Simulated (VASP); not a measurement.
Here is a VASP 6.6.1 calculation.

Contents of INCAR:

```
SYSTEM = SnO2
ALGO = Normal
EDIFF = 1E-7
EDIFFG = -0.01
ENCUT = 600
GGA = PE
IBRION = 2
ISIF = 4
ISMEAR = 0
LASPH = .True.
LCHARG = .False.
LREAL = .False.
LWAVE = .False.
NELM = 100
NSW = 50
PREC = Accurate
SIGMA = 0.02
```

The input KPOINTS:

```
k-points
0
Gamma
  6 6 8
  0 0 0
```

File POSCAR:

```
SnO2
1.0
    4.7173326372      0.0000000000      0.0000000000
    0.0000000000      4.7173326372      0.0000000000
    0.0000000000      0.0000000000      3.1875064307
Sn O
2 4
Direct
    0.0000000000      0.0000000000      0.0000000000
    0.5000000000      0.5000000000      0.5000000000
    0.3060051123      0.3060051123      0.0000000000
    0.1939948877      0.8060051123      0.5000000000
    0.6939948877      0.6939948877      0.0000000000
    0.8060051123      0.1939948877      0.5000000000
```

Potentials or basis: VASP PAW PBE potentials, release 64 (Sn_d, O).

The run is started by

```bash
$ cat potpaw_PBE.64/Sn_d/POTCAR potpaw_PBE.64/O/POTCAR > POTCAR
$ mpirun -np 1 vasp_std > vasp.out
```

**Question.** What does it give for the band gap on the k mesh?

**Answer.** 1.30 eV.

Final structure:
```cif
data_structure
_symmetry_space_group_name_H-M 'P 1'
_symmetry_Int_Tables_number 1
_cell_length_a 4.7050
_cell_length_b 4.7050
_cell_length_c 3.2043
_cell_angle_alpha 90.000
_cell_angle_beta 90.000
_cell_angle_gamma 90.000
_cell_volume 70.93
loop_
_atom_site_label
_atom_site_type_symbol
_atom_site_fract_x
_atom_site_fract_y
_atom_site_fract_z
_atom_site_occupancy
Sn1 Sn 0.00000 0.00000 0.00000 1
Sn2 Sn 0.50000 0.50000 0.50000 1
O1 O 0.30550 0.30550 0.00000 1
O2 O 0.19450 0.80550 0.50000 1
O3 O 0.69450 0.69450 0.00000 1
O4 O 0.80550 0.19450 0.50000 1
```

Caveat: spin-orbit coupling is left out, which moves the levels of the heavy elements.

The PBE cell relaxation behind this (6 atoms in its input) took 13 min of wall time on one MPI rank of Intel Xeon 8259CL. The host was shared with other jobs.
